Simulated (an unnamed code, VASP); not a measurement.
# Sn3PbS4: VASP beside the unnamed code

```xyz
8
Lattice="0.0000 -4.0739 0.0000 -6.0173 0.0000 0.0000 0.0812 0.0000 -8.4129" Properties=species:S:1:pos:R:3 pbc="T T T"
Sn   -1.1334    0.0000   -5.1371
Sn   -4.1646   -2.0369   -7.3909
Sn   -4.8029   -2.0369   -3.2193
Pb   -1.8539    0.0000   -0.9645
S    -0.7344   -2.0369   -6.9404
S    -2.1899   -2.0369   -2.8669
S    -5.1086    0.0000   -1.4669
S    -3.7568    0.0000   -5.6659
```

Alike in both runs: task single point; functional PBE; k mesh 4 × 2 × 2; occupations gaussian, width 0.1 eV; no spin polarisation.

|  | VASP | unnamed code |
| --- | --- | --- |
| version | VASP 6.6.1 | unnamed code |
| potentials or method | VASP PAW PBE potentials, release 64 (Sn_d, Pb_d, S) | scalar-relativistic, plane waves, PAW |
| plane-wave cutoff (eV) | 520 | 420 |
| valence electrons in the cell | 80 | 80 |

```csv
,VASP,unnamed code,unnamed code less VASP
gap on the k mesh at the Fermi level (eV),0.45,0.46,+0.004
least direct gap on the mesh (eV),0.74,0.75,+0.012
pressure (GPa),0.1,0.2,+0.05
"traceless stress, the component that is largest in VASP (GPa)",1.21,1.21,+0.005
rms of the force components (eV/Å),0.085,0.087,+0.0019
```

Atom by atom the forces differ by 0.003 eV/Å (rms over components).

The k mesh is coarse, so the values compare programs but aren't converged. Neither program's run includes spin-orbit coupling.

Cost of the runs:

|  | VASP | unnamed code |
| --- | --- | --- |
| wall time | not given | 3.4 s |
| run on | 1 core | 4 threads |
| processor | Intel Xeon 6975P-C (Granite Rapids) | AMD EPYC 7R43 (Zen 3) |
| launch command | `mpirun -np 1 vasp_std > vasp.out` | `dft run input.yaml --threads 4 --pin off --max-ram 8192MiB --backend cpu --events-out ev --progress --plain --runs-dir out` |

Each run was timed once on a shared host, so it is rough. A run may also have computed things that aren't shown. The unnamed code was a development build.
